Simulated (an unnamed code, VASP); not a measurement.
# V3F in VASP and in the unnamed code

```
F V
1.0
     2.63915    4.57115    0.00000
    -2.63915    4.57115    0.00000
     0.00000   -3.04743    4.87326
F V
2 6
Direct
  0.00000 0.00000 0.00000
  0.50000 0.50000 0.50000
  0.59000 0.91000 0.75000
  0.25000 0.59000 0.75000
  0.91000 0.25000 0.75000
  0.41000 0.09000 0.25000
  0.75000 0.41000 0.25000
  0.09000 0.75000 0.25000
```

Alike in both runs: task single point; functional r2SCAN; k mesh 4 × 4 × 4; occupations gaussian, width 0.0143 eV; no spin polarisation.

```csv
,VASP,unnamed code
version,VASP 6.6.1,unnamed code
potentials or method,"VASP PAW PBE potentials, release 64 (F, V_sv), cutoff 520 eV",PAW plane waves
valence electrons in the cell,92,92
```

VASP gave:

| Item | Value |
| --- | --- |
| gap on the k mesh at the Fermi level (eV) | none |
| pressure (GPa) | -21.5 |
| traceless stress, the component that is largest in VASP (GPa) | 1.71 |
| rms of the force components (eV/Å) | 0.365 |

Problem. Estimate the unnamed code's values.

Solution. gap on the k mesh at the Fermi level (eV): none; pressure (GPa): -22.0; traceless stress, the component that is largest in VASP (GPa): 1.74; rms of the force components (eV/Å): 0.349.

VASP's potentials were made for PBE, not for r2SCAN. Atom by atom the forces differ by 0.016 eV/Å (rms over components). A gap of «none» marks a metal or a gap that the smearing closes. The unnamed code's warnings: structure snapped to symmetry.

The k mesh is coarse, so the values compare programs but aren't converged.

Cost of the runs:

|  | VASP | unnamed code |
| --- | --- | --- |
| wall time | not given | 8.1 s |
| run on | 1 core | 1 thread |
| processor | Intel Xeon 6975P-C (Granite Rapids) | Intel Xeon 6975P-C (Granite Rapids) |
| launch command | `mpirun -np 1 vasp_std > vasp.out` | `dft run input.yaml --threads 1 --pin off --max-ram 2560MiB --backend cpu --events-out ev --progress --plain --runs-dir out` |

Each time is that of a single run on a host shared with other jobs, which can slow it. A time includes anything else that the run computed. The unnamed code was a development build. These times show the scale of the cost.
